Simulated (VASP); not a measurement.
# Au (Fm-3m) in VASP: relaxation of cell and atoms with PBE+D4

Aim: the relaxation of cell and atoms of Au with PBE+D4.

Program: VASP 6.6.1. These are calculated values, not measurements. Logs are shortened: lines on timing, memory, paths and dates and some standing lists are left out, and cuts for length are marked.

### 1 The cell of the first run

Symmetry: Fm-3m, No. 225, cubic system. The conventional cell has a = 4.080 Å, b = 4.080 Å, c = 4.080 Å, α = 90.00°, β = 90.00°, γ = 90.00°. Au (site symmetry m-3m) has 12 Au at 2.88 Å within 3.8 Å.

### 2 Relaxation of cell and atoms, PBE+D4

The input, INCAR:

```
ALGO = Normal ; EDIFF = 1E-7
EDIFFG = -0.002 ; ENCUT = 500
GGA = PE ; GGA_COMPAT = False
IBRION = 2 ; ISIF = 3
ISMEAR = 0 ; IVDW = 13
LASPH = True ; LCHARG = False
LREAL = False ; LWAVE = False
NELM = 120 ; NELMIN = 4
NSW = 100 ; PREC = Accurate
SIGMA = 0.1
```

The input, KPOINTS:

```
k-points
0
Gamma
  18 18 18
```

The input, POSCAR:

```
Au
1.0
    0.0000000000      2.0400000000      2.0400000000
    2.0400000000      0.0000000000      2.0400000000
    2.0400000000      2.0400000000      0.0000000000
Au
1
Direct
    0.0000000000      0.0000000000      0.0000000000
```

Potentials or basis: VASP PAW PBE potentials, release 64 (Au).

Command:

```
$ cat potpaw_PBE.64/Au/POTCAR > POTCAR
$ mpirun -np 1 vasp_std > vasp.out
```

OUTCAR:

```text
EDIFF = 1E-7
   EDIFFG = -0.002
   ENCUT = 500
   GGA = PE
   IBRION = 2
   ISIF = 3
   ISMEAR = 0
   IVDW = 13
   LASPH = True
   LREAL = False
   NELM = 120
   NELMIN = 4
   NSW = 100
   PREC = Accurate

 ion  position               nearest neighbor table
   1  0.000  0.000  0.000-

  LATTYP: Found a face centered cubic cell.
 ALAT       =     4.0800000000

  Lattice vectors:

 A1 = (   0.0000000000,   2.0400000000,   2.0400000000)
 A2 = (   2.0400000000,   0.0000000000,   2.0400000000)
 A3 = (   2.0400000000,   2.0400000000,   0.0000000000)

Analysis of symmetry for initial positions (statically):
=====================================================================
 Subroutine PRICEL returns:
 Original cell was already a primitive cell.

 Routine SETGRP: Setting up the symmetry group for a
 face centered cubic supercell.

 Subroutine GETGRP returns: Found 48 space group operations
 (whereof 48 operations were pure point group operations)
 out of a pool of 48 trial point group operations.

The static configuration has the point symmetry O_h .

Analysis of symmetry for dynamics (positions and initial velocities):
=====================================================================
 Subroutine PRICEL returns:
 Original cell was already a primitive cell.

 Routine SETGRP: Setting up the symmetry group for a
 face centered cubic supercell.

 Subroutine GETGRP returns: Found 48 space group operations
 (whereof 48 operations were pure point group operations)
 out of a pool of 48 trial point group operations.

The dynamic configuration has the point symmetry O_h .

 Subroutine INISYM returns: Found 48 space group operations
 (whereof 48 operations are pure point group operations),
 and found     1 'primitive' translations

----------------------------------------------------------------------------------------

                                     Primitive cell

  volume of cell :      16.9793

  direct lattice vectors                    reciprocal lattice vectors
     0.000000000  2.040000000  2.040000000    -0.245098039  0.245098039  0.245098039
     2.040000000  0.000000000  2.040000000     0.245098039 -0.245098039  0.245098039
     2.040000000  2.040000000  0.000000000     0.245098039  0.245098039 -0.245098039

  length of vectors
     2.884995667  2.884995667  2.884995667     0.424522257  0.424522257  0.424522257

  position of ions in fractional coordinates (direct lattice)
     0.000000000  0.000000000  0.000000000

  ion indices of the primitive-cell ions
   primitive index   ion index
                 1           1

----------------------------------------------------------------------------------------

 KPOINTS: k-points

Automatic generation of k-mesh.
 Grid dimensions read from file:
 generate k-points for:   18   18   18

 Generating k-lattice:

  Cartesian coordinates                     Fractional coordinates (reciprocal lattice)
    -0.013616558  0.013616558  0.013616558     0.055555556  0.000000000  0.000000000
     0.013616558 -0.013616558  0.013616558     0.000000000  0.055555556  0.000000000
     0.013616558  0.013616558 -0.013616558     0.000000000  0.000000000  0.055555556

  Length of vectors
     0.023584570  0.023584570  0.023584570

  Shift w.r.t. Gamma in fractional coordinates (k-lattice)
     0.000000000  0.000000000  0.000000000

 Subroutine IBZKPT returns following result:
 ===========================================

 Found    195 irreducible k-points:

 Following reciprocal coordinates:
            Coordinates               Weight
  0.000000  0.000000  0.000000      1.000000
  0.055556  0.000000  0.000000      8.000000
  0.111111  0.000000  0.000000      8.000000
  0.166667  0.000000  0.000000      8.000000
  0.222222  0.000000  0.000000      8.000000
  0.277778  0.000000  0.000000      8.000000
[... 16 lines left out ...]
 -0.277778  0.055556  0.000000     24.000000
 -0.222222  0.055556  0.000000     24.000000
 [... further k-points ...]
   k-points           NKPTS =    195   k-points in BZ     NKDIM =    195   number of bands    NBANDS=      9
   number of dos      NEDOS =    301   number of ions     NIONS =      1
   total plane-waves  NPLWV =  13824
   dimension x,y,z NGX =    24 NGY =   24 NGZ =   24
   dimension x,y,z NGXF=    48 NGYF=   48 NGZF=   48
   ions per type =               1
   NGX,Y,Z   is equivalent  to a cutoff of  13.83, 13.83, 13.83 a.u.
   NGXF,Y,Z  is equivalent  to a cutoff of  27.66, 27.66, 27.66 a.u.
 SYSTEM =  unknown system
   PREC   = accura    normal or accurate (medium, high low for compatibility)
   ISTART =      0    job   : 0-new  1-cont  2-samecut
   ICHARG =      2    charge: 1-file 2-atom 10-const
   ISPIN  =      1    spin polarized calculation?
   LNONCOLLINEAR =      F non collinear calculations
   LSORBIT =      F    spin-orbit coupling
   LASPH  =      T    aspherical Exc in radial PAW
   ENCUT  =  500.0 eV  36.75 Ry    6.06 a.u.   5.26  5.26  5.26*2*pi/ulx,y,z
   NELM   =    120;   NELMIN=  4; NELMDL= -5     # of ELM steps
   EDIFF  = 0.1E-06   stopping-criterion for ELM
   LREAL  =      F    real-space projection
   EDIFFG = -.2E-02   stopping-criterion for IOM
   NSW    =    100    number of steps for IOM
   IBRION =      2    ionic relax: 0-MD 1-quasi-New 2-CG
   NFREE  =      1    steps in history (QN), initial steepest desc. (CG)
   ISIF   =      3    stress and relaxation
   ISYM   =      2    0-nonsym 1-usesym 2-fastsym
   POTIM  = 0.5000    time-step for ionic-motion
   TEBEG  =    0.0;   TEEND  =   0.0 temperature during run
   PSTRESS=    0.0 pullay stress
   NELECT =      11.0000    total number of electrons
   NUPDOWN=      -1.0000    fix difference up-down
   EMIN   =  10.00;   EMAX   =-10.00  energy-range for DOS
   EFERMI =   0.00;   METHOD = LEGACY
   ISMEAR =     0;   SIGMA  =   0.10  broadening in eV -4-tet -1-fermi 0-gaus
   EFERMI_NEDOS =   21; number of points for ismear=-14 and -15
   IALGO  =     38    algorithm
   IMIX   =      4    mixing-type and parameters
     AMIX     =   0.40;   BMIX     =  1.00
     AMIX_MAG =   1.60;   BMIX_MAG =  1.00
  volume/ion in A,a.u.               =      16.98       114.58
  Fermi-wavevector in a.u.,A,eV,Ry     =   1.416551  2.676893 27.301680  2.006617
  Thomas-Fermi vector in A             =   2.537874
   LORBIT       =      0    0 simple, 1 ext, 2 COOP (PROOUT), +10 PAW based schemes
   GGA     = PE    functional components
   LHFCALC =     F    Hartree Fock is set to
   AEXX    =    0.0000 exact exchange contribution
   IVDW    =    13    specifies the selected vdW correction
   LEPSILON=     F    determine dielectric tensor
   LRPA    =     F    only Hartree local field effects (RPA)
 conjugate gradient relaxation of ions
 non-spin polarized calculation
 Gauss-broadening in eV      SIGMA  =   0.10
  energy-cutoff  :      500.00
  volume of cell :       16.98
 maximum number of plane-waves:       444
 NGX is ok and might be reduce to    24

--------------------------------------- Ionic step        1  -------------------------------------------

 number of electron      11.0000000 magnetization

 Free energy of the ion-electron system (eV)
  ---------------------------------------------------
  ext. energy  EPLUGINS =         0.00000000
  ---------------------------------------------------
  free energy    TOTEN  =        -3.19578607 eV

  energy without entropy =       -3.19442071  energy(sigma->0) =       -3.19510339

------------------------ aborting loop because EDIFF is reached ----------------------------------------

  DFT-D4 for vdW energy calculation

  Edisp (eV):   -0.68058

  FORCE on cell =-STRESS in cart. coord.  units (eV):
  Direction    XX          YY          ZZ          XY          YZ          ZX
  --------------------------------------------------------------------------------------
  -------------------------------------------------------------------------------------
  Total       0.34206     0.34206     0.34206     0.00000     0.00000     0.00000
  in kB      32.27700    32.27700    32.27700     0.00000     0.00000     0.00000
  external pressure =       32.28 kB  Pullay stress =        0.00 kB
[... 59 lines left out ...]
  energy  without entropy=       -3.8703979449  energy(sigma->0) =       -3.87103730

--------------------------------------- Ionic step        3  -------------------------------------------

 number of electron      11.0000001 magnetization

 Free energy of the ion-electron system (eV)
  ---------------------------------------------------
  ext. energy  EPLUGINS =         0.00000000
  ---------------------------------------------------
  free energy    TOTEN  =        -3.21071686 eV

  energy without entropy =       -3.20939009  energy(sigma->0) =       -3.21005348

 E-fermi :   9.1949     XC(G=0): -12.6259

 val. band max:        9.1904892541   @ k =   0.5000   0.2778   0.1111
 cond. band min:       9.2051383963   @ k =   0.5000   0.1667   0.0556
 fundamental gap:      0.0146491422
 Fermi energy:         9.1948915353

 k-point     1 :       0.0000    0.0000    0.0000
  band No.  band energies     occupation
      1      -0.4728      2.00000
      2       4.6132      2.00000
      3       4.6132      2.00000
      4       4.6132      2.00000
      5       6.0878      2.00000
      6       6.0878      2.00000
      7      23.7654      0.00000
      8      27.6782      0.00000
      9      27.6782      0.00000
[... 265 lines left out ...]
 k-point    24 :      -0.2222    0.0556    0.0000
  band No.  band energies     occupation
      1       1.3014      2.00000
      2       4.3586      2.00000
      3       4.9115      2.00000
      4       4.9474      2.00000
      5       5.9980      2.00000
      6       6.4671      2.00000
      7      20.7114      0.00000
      8      24.8026      0.00000
      9      27.6189      0.00000

 [... further k-points ...]

------------------------ aborting loop because EDIFF is reached ----------------------------------------

  DFT-D4 for vdW energy calculation

  Edisp (eV):   -0.66878

  FORCE on cell =-STRESS in cart. coord.  units (eV):
  Direction    XX          YY          ZZ          XY          YZ          ZX
  --------------------------------------------------------------------------------------
  -------------------------------------------------------------------------------------
  Total      -0.00179    -0.00179    -0.00179    -0.00000     0.00000    -0.00000
  in kB      -0.16562    -0.16562    -0.16562    -0.00000     0.00000    -0.00000
  external pressure =       -0.17 kB  Pullay stress =        0.00 kB
[... 16 lines left out ...]
  FREE ENERGIE OF THE ION-ELECTRON SYSTEM (eV)
  ---------------------------------------------------
  free  energy   TOTEN  =        -3.8795010079 eV

  energy  without entropy=       -3.8781742329  energy(sigma->0) =       -3.87883762

 reached required accuracy - stopping structural energy minimisation
```

Wall time 71 s (1 thread of Intel Xeon 8481C, shared host); peak memory 0.17 GiB.

Results:

```yaml
Free_energy: -3.8795 eV
Relaxed_volume: 17.30 Å³/atom
Relaxed_cell: a = 2.903 Å, b = 2.903 Å, c = 2.903 Å, α = 60.00°, β = 60.00°, γ = 60.00°
Space_group_after_relaxing_to_0.1_Å: Fm-3m (No. 225)
Energy_gained_by_relaxing: 3.1 meV/atom
Ionic_steps: 3
Pressure_after_relaxing: 0.0 GPa
Band_gap_on_the_k_mesh: zero (an odd number of electrons rules out a gap without spin polarisation)
Dispersion_energy_per_atom: -0.669 eV
```

Step by step:
```
step  energy change (eV)  largest force (eV/Å)  pressure (GPa)  volume (Å³)
   1              0.0000                0.0000            3.23        16.98
   2              0.0047                0.0000           -4.54        17.83
   3             -0.0031                0.0000           -0.02        17.30
```

Final structure:
```cif
data_structure
_symmetry_space_group_name_H-M 'P 1'
_symmetry_Int_Tables_number 1
_cell_length_a 2.9032
_cell_length_b 2.9032
_cell_length_c 2.9032
_cell_angle_alpha 60.000
_cell_angle_beta 60.000
_cell_angle_gamma 60.000
_cell_volume 17.30
loop_
_atom_site_label
_atom_site_type_symbol
_atom_site_fract_x
_atom_site_fract_y
_atom_site_fract_z
_atom_site_occupancy
Au1 Au 0.00000 0.00000 0.00000 1
```

Caveat: spin-orbit coupling is left out, which moves the levels of the heavy elements.
